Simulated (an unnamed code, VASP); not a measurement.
**HfSiO4 in VASP and in the unnamed code**

```
Hf O Si
1.0
     5.18753   -1.87264    0.05067
     5.18753    1.87264    0.05067
    -2.71191    0.00000    6.85387
Hf O Si
2 8 2
Direct
  0.85234 0.85234 0.80476
  0.14766 0.14766 0.19524
  0.36702 0.36702 0.30528
  0.07627 0.07627 0.89968
  0.92373 0.92373 0.10032
  0.71763 0.71763 0.23116
  0.28237 0.28237 0.76884
  0.08094 0.08094 0.42872
  0.91906 0.91906 0.57128
  0.63298 0.63298 0.69472
  0.89879 0.89879 0.32209
  0.10121 0.10121 0.67791
```

Alike in both runs: task single point; functional r2SCAN; k mesh 8 × 8 × 4; no spin polarisation.

|  | VASP | unnamed code |
| --- | --- | --- |
| version | VASP 6.6.1 | unnamed code |
| potentials or method | VASP PAW PBE potentials, release 64 (Hf_pv, O, Si) | plane waves, PAW |
| plane-wave cutoff (eV) | 520 | 500 |
| occupations | gaussian, width 0.01 eV | fixed |
| valence electrons in the cell | 76 | 108 |

|  | VASP | unnamed code | unnamed code less VASP |
| --- | --- | --- | --- |
| gap on the k mesh at the Fermi level (eV) | 4.79 | 4.81 | +0.021 |
| pressure (GPa) | -1.5 | 0.0 | +1.53 |
| rms of the force components (eV/Å) | 0.083 | 0.000 | -0.0831 |

VASP's potentials were made for PBE, not for r2SCAN. VASP's potentials hold 76 valence electrons a cell and the unnamed code's 108, so a difference there can come from the potentials and not from the codes.

Neither program's run includes spin-orbit coupling.

How long it took:

|  | VASP | unnamed code |
| --- | --- | --- |
| wall time | not given | 4 s |
| run on | 1 core | 2 threads |
| processor | virtual AMD Turin | AMD EPYC 7R13 (Zen 3) |
| GPUs | none | 1 NVIDIA H100 GPU |
| launch command | `mpirun -np 1 vasp_std > vasp.out` | not recorded |

Each run was timed once on a shared host, so it is rough. A time includes anything else that the run computed. The unnamed code was a development build. These times show the scale of the cost.
